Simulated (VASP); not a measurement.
# Fe (Pm-3m) in VASP: a series of runs

The runs below take Fe through single point, with PBE.

Program: VASP 6.6.1. These are calculated values, not measurements. Logs are shortened: lines on timing, memory, paths and dates and some standing lists are left out, and cuts for length are marked.

**1. The cell of the first run**

It takes space group Pm-3m (No. 221, cubic). The conventional cell has a = 2.320 Å, b = 2.320 Å, c = 2.320 Å, α = 90.00°, β = 90.00°, γ = 90.00°. Fe (site symmetry m-3m) has 6 Fe at 2.32 Å within 3.1 Å.

**2. Single point, PBE, collinear spin, ferromagnetic start (volume scaled by 0.9405)**

File INCAR:

```
ALGO     = Normal         # electronic algorithm
EDIFF    = 1E-7           # SCF threshold, eV
ENCUT    = 520            # plane-wave cutoff, eV
GGA      = PE             # functional
ISIF     = 2              # what is computed and relaxed
ISMEAR   = -1             # smearing method
ISPIN    = 2              # spin polarisation
LASPH    = T              # aspherical terms in the spheres
LCHARG   = F              # write CHGCAR
LMAXMIX  = 4              # l up to which the mixer works
LORBIT   = 11             # projections on sites
LREAL    = F              # projectors in reciprocal space
LWAVE    = F              # write WAVECAR
MAGMOM   = 3              # initial moments
NBANDS   = 14             # bands
NELM     = 150            # most SCF steps
PREC     = Accurate       # precision mode
SIGMA    = 0.03           # smearing width, eV
```

File KPOINTS:

```
k-points
0
Gamma
  18 18 18
```

File POSCAR:

```
Fe
1.0
    2.3199158621      0.0000000000      0.0000000000
    0.0000000000      2.3199158621      0.0000000000
    0.0000000000      0.0000000000      2.3199158621
Fe
1
Direct
    0.0000000000      0.0000000000      0.0000000000
```

Potentials or basis: VASP PAW PBE potentials, release 64 (Fe).

On the command line:

```
cat potpaw_PBE.64/Fe/POTCAR > POTCAR
mpirun -np 1 vasp_std > vasp.out
```

OUTCAR:

```text
EDIFF = 1E-7
   ENCUT = 520
   GGA = PE
   ISIF = 2
   ISMEAR = -1
   ISPIN = 2
   LASPH = T
   LORBIT = 11
   LREAL = F
   NELM = 150
   PREC = Accurate

 ion  position               nearest neighbor table
   1  0.000  0.000  0.000-

  LATTYP: Found a simple cubic cell.
 ALAT       =     2.3199158621

  Lattice vectors:

 A1 = (   2.3199158621,   0.0000000000,   0.0000000000)
 A2 = (   0.0000000000,   2.3199158621,   0.0000000000)
 A3 = (   0.0000000000,   0.0000000000,   2.3199158621)

Analysis of symmetry for initial positions (statically):
=====================================================================
 Subroutine PRICEL returns:
 Original cell was already a primitive cell.

 Routine SETGRP: Setting up the symmetry group for a
 simple cubic supercell.

 Subroutine GETGRP returns: Found 48 space group operations
 (whereof 48 operations were pure point group operations)
 out of a pool of 48 trial point group operations.

The static configuration has the point symmetry O_h .

Analysis of symmetry for dynamics (positions and initial velocities):
=====================================================================
 Subroutine PRICEL returns:
 Original cell was already a primitive cell.

 Routine SETGRP: Setting up the symmetry group for a
 simple cubic supercell.

 Subroutine GETGRP returns: Found 48 space group operations
 (whereof 48 operations were pure point group operations)
 out of a pool of 48 trial point group operations.

The dynamic configuration has the point symmetry O_h .

Analysis of structural, dynamic, and magnetic symmetry:
=====================================================================
 Subroutine PRICEL returns:
 Original cell was already a primitive cell.

 Routine SETGRP: Setting up the symmetry group for a
 simple cubic supercell.

 Subroutine GETGRP returns: Found 48 space group operations
 (whereof 48 operations were pure point group operations)
 out of a pool of 48 trial point group operations.

The overall configuration has the point symmetry O_h .

 Subroutine INISYM returns: Found 48 space group operations
 (whereof 48 operations are pure point group operations),
 and found     1 'primitive' translations

----------------------------------------------------------------------------------------

                                     Primitive cell

  volume of cell :      12.4858

  direct lattice vectors                    reciprocal lattice vectors
     2.319915862  0.000000000  0.000000000     0.431050115  0.000000000  0.000000000
     0.000000000  2.319915862  0.000000000     0.000000000  0.431050115  0.000000000
     0.000000000  0.000000000  2.319915862     0.000000000  0.000000000  0.431050115

  length of vectors
     2.319915862  2.319915862  2.319915862     0.431050115  0.431050115  0.431050115

  position of ions in fractional coordinates (direct lattice)
     0.000000000  0.000000000  0.000000000

  ion indices of the primitive-cell ions
   primitive index   ion index
                 1           1

----------------------------------------------------------------------------------------

 KPOINTS: k-points

Automatic generation of k-mesh.
 Grid dimensions read from file:
 generate k-points for:   18   18   18

 Generating k-lattice:

  Cartesian coordinates                     Fractional coordinates (reciprocal lattice)
     0.023947229  0.000000000  0.000000000     0.055555556  0.000000000  0.000000000
     0.000000000  0.023947229  0.000000000     0.000000000  0.055555556  0.000000000
     0.000000000  0.000000000  0.023947229     0.000000000  0.000000000  0.055555556

  Length of vectors
     0.023947229  0.023947229  0.023947229

  Shift w.r.t. Gamma in fractional coordinates (k-lattice)
     0.000000000  0.000000000  0.000000000

 Subroutine IBZKPT returns following result:
 ===========================================

 Found    220 irreducible k-points:

 Following reciprocal coordinates:
            Coordinates               Weight
  0.000000  0.000000  0.000000      1.000000
  0.055556  0.000000  0.000000      6.000000
  0.111111  0.000000  0.000000      6.000000
  0.166667  0.000000  0.000000      6.000000
  0.222222  0.000000  0.000000      6.000000
  0.277778  0.000000  0.000000      6.000000
[... 16 lines left out ...]
  0.277778  0.111111  0.000000     24.000000
  0.333333  0.111111  0.000000     24.000000
 [... further k-points ...]
   k-points           NKPTS =    220   k-points in BZ     NKDIM =    220   number of bands    NBANDS=     14
   number of dos      NEDOS =    301   number of ions     NIONS =      1
   total plane-waves  NPLWV =   5832
   dimension x,y,z NGX =    18 NGY =   18 NGZ =   18
   dimension x,y,z NGXF=    36 NGYF=   36 NGZF=   36
   ions per type =               1
   NGX,Y,Z   is equivalent  to a cutoff of  12.90, 12.90, 12.90 a.u.
   NGXF,Y,Z  is equivalent  to a cutoff of  25.80, 25.80, 25.80 a.u.
 SYSTEM =  unknown system
   PREC   = accura    normal or accurate (medium, high low for compatibility)
   ISTART =      0    job   : 0-new  1-cont  2-samecut
   ICHARG =      2    charge: 1-file 2-atom 10-const
   ISPIN  =      2    spin polarized calculation?
   LNONCOLLINEAR =      F non collinear calculations
   LSORBIT =      F    spin-orbit coupling
   LASPH  =      T    aspherical Exc in radial PAW
   ENCUT  =  520.0 eV  38.22 Ry    6.18 a.u.   4.31  4.31  4.31*2*pi/ulx,y,z
   NELM   =    150;   NELMIN=  2; NELMDL= -5     # of ELM steps
   EDIFF  = 0.1E-06   stopping-criterion for ELM
   LREAL  =      F    real-space projection
   EDIFFG = 0.1E-05   stopping-criterion for IOM
   NSW    =      0    number of steps for IOM
   IBRION =     -1    ionic relax: 0-MD 1-quasi-New 2-CG
   NFREE  =      0    steps in history (QN), initial steepest desc. (CG)
   ISIF   =      2    stress and relaxation
   ISYM   =      2    0-nonsym 1-usesym 2-fastsym
   POTIM  = 0.5000    time-step for ionic-motion
   TEBEG  =    0.0;   TEEND  =   0.0 temperature during run
   PSTRESS=    0.0 pullay stress
   NELECT =       8.0000    total number of electrons
   NUPDOWN=      -1.0000    fix difference up-down
   EMIN   =  10.00;   EMAX   =-10.00  energy-range for DOS
   EFERMI =   0.00;   METHOD = LEGACY
   ISMEAR =    -1;   SIGMA  =   0.03  broadening in eV -4-tet -1-fermi 0-gaus
   EFERMI_NEDOS =   21; number of points for ismear=-14 and -15
   IALGO  =     38    algorithm
   IMIX   =      4    mixing-type and parameters
     AMIX     =   0.40;   BMIX     =  1.00
     AMIX_MAG =   1.60;   BMIX_MAG =  1.00
  volume/ion in A,a.u.               =      12.49        84.26
  Fermi-wavevector in a.u.,A,eV,Ry     =   1.411343  2.667052 27.101298  1.991889
  Thomas-Fermi vector in A             =   2.533204
   LORBIT       =     11    0 simple, 1 ext, 2 COOP (PROOUT), +10 PAW based schemes
   GGA     = PE    functional components
   LHFCALC =     F    Hartree Fock is set to
   AEXX    =    0.0000 exact exchange contribution
   IVDW    =     0    specifies the selected vdW correction
   LEPSILON=     F    determine dielectric tensor
   LRPA    =     F    only Hartree local field effects (RPA)
 spin polarized calculation
  energy-cutoff  :      520.00
  volume of cell :       12.49
 maximum number of plane-waves:       356
 NGX is ok and might be reduce to    18
   NGX =  9   NGY =  9   NGZ =  9

 number of electron       7.9999994 magnetization       2.3058604

 Free energy of the ion-electron system (eV)
  ---------------------------------------------------
  ext. energy  EPLUGINS =         0.00000000
  ---------------------------------------------------
  free energy    TOTEN  =        -7.46685558 eV

  energy without entropy =       -7.46420597  energy(sigma->0) =       -7.46553078

 E-fermi :   5.2121     XC(G=0): -12.4848

 val. band max:        5.2056167371   @ k =   0.4444   0.1111   0.0556
 cond. band min:       5.2202532761   @ k =   0.5000   0.2222   0.1667
 fundamental gap:      0.0146365390
 Fermi energy:         5.2120975437

 spin component 1

 k-point     1 :       0.0000    0.0000    0.0000
  band No.  band energies     occupation
      1      -2.9110      1.00000
      2       1.1068      1.00000
      3       1.1068      1.00000
      4       4.7815      1.00000
      5       4.7815      1.00000
      6       4.7815      1.00000
      7      24.6881      0.00000
      8      24.6881      0.00000
      9      24.6881      0.00000
     10      28.7045      0.00000
     11      28.7045      0.00000
     12      33.3820      0.00000
     13      45.9070      0.00000
     14      45.9070      0.00000
[... 375 lines left out ...]
 k-point    24 :       0.3333    0.1111    0.0000
  band No.  band energies     occupation
      1       0.1424      1.00000
      2       1.6848      1.00000
      3       2.5942      1.00000
      4       3.7788      1.00000
      5       4.0124      1.00000
      6       4.7179      1.00000
      7      13.2479      0.00000
      8      24.4950      0.00000
      9      29.3440      0.00000
     10      30.0059      0.00000
     11      32.6782      0.00000
     12      36.7242      0.00000
     13      38.8963      0.00000
     14      39.5680      0.00000

 [... further k-points ...]

 spin component 2

 k-point     1 :       0.0000    0.0000    0.0000
  band No.  band energies     occupation
      1      -2.6118      1.00000
      2       2.5167      1.00000
      3       2.5171      1.00000
      4       7.7533      0.00000
      5       7.7534      0.00000
      6       7.7540      0.00000
      7      25.3185      0.00000
      8      25.3186      0.00000
      9      25.3186      0.00000
     10      29.1346      0.00000
     11      29.1347      0.00000
     12      33.2461      0.00000
     13      46.3512      0.00000
     14      46.3512      0.00000
[... 375 lines left out ...]
 k-point    24 :       0.3333    0.1111    0.0000
  band No.  band energies     occupation
      1       0.6472      1.00000
      2       3.1551      1.00000
      3       3.9300      1.00000
      4       6.4746      0.00000
      5       6.5720      0.00000
      6       7.6763      0.00000
      7      14.1332      0.00000
      8      25.0302      0.00000
      9      30.0995      0.00000
     10      30.1198      0.00000
     11      33.1847      0.00000
     12      37.1991      0.00000
     13      39.6346      0.00000
     14      39.9783      0.00000

 [... further k-points ...]
[... 5 lines left out ...]
  --------------------------------------------------------------------------------------
  -------------------------------------------------------------------------------------
  Total        0.7363911      0.7363911      0.7363911      0.0000000      0.0000000      0.0000000
  in kB       94.4935973     94.4935973     94.4935973      0.0000000      0.0000000      0.0000000
  external PRESSURE =      94.4935973 kB  Pullay stress =       0.0000000 kB

 VOLUME and BASIS-vectors are now :
 -----------------------------------------------------------------------------
  energy-cutoff  :      520.00
  volume of cell :       12.49
      direct lattice vectors                 reciprocal lattice vectors
     2.319915862  0.000000000  0.000000000     0.431050115  0.000000000  0.000000000
     0.000000000  2.319915862  0.000000000     0.000000000  0.431050115  0.000000000
     0.000000000  0.000000000  2.319915862     0.000000000  0.000000000  0.431050115

 POSITION                                       TOTAL-FORCE (eV/Angst)
 -----------------------------------------------------------------------------------
      0.00000      0.00000      0.00000         0.000000      0.000000      0.000000
 -----------------------------------------------------------------------------------
    total drift:                                0.000000      0.000000      0.000000

  FREE ENERGIE OF THE ION-ELECTRON SYSTEM (eV)
  ---------------------------------------------------
  free  energy   TOTEN  =        -7.4668555789 eV

  energy  without entropy=       -7.4642059726  energy(sigma->0) =       -7.46553078

 total charge

# of ion       s       p       d       tot
------------------------------------------
    1        0.519   0.450   6.319   7.289

 magnetization (x)

# of ion       s       p       d       tot
------------------------------------------
    1        0.003  -0.010   2.297   2.290
```

Wall time 57 s (1 thread of Intel Xeon 6975P-C, shared host); peak memory 0.17 GiB.

What came out:

- Free energy: -7.4669 eV
- Pressure: 9.4 GPa
- Net moment: 2.31 μB per cell
- Site moments: Fe +2.29 μB
- Valence electrons inside the program's atomic spheres: Fe 7.29

(Part 1 of 2 ends here.)
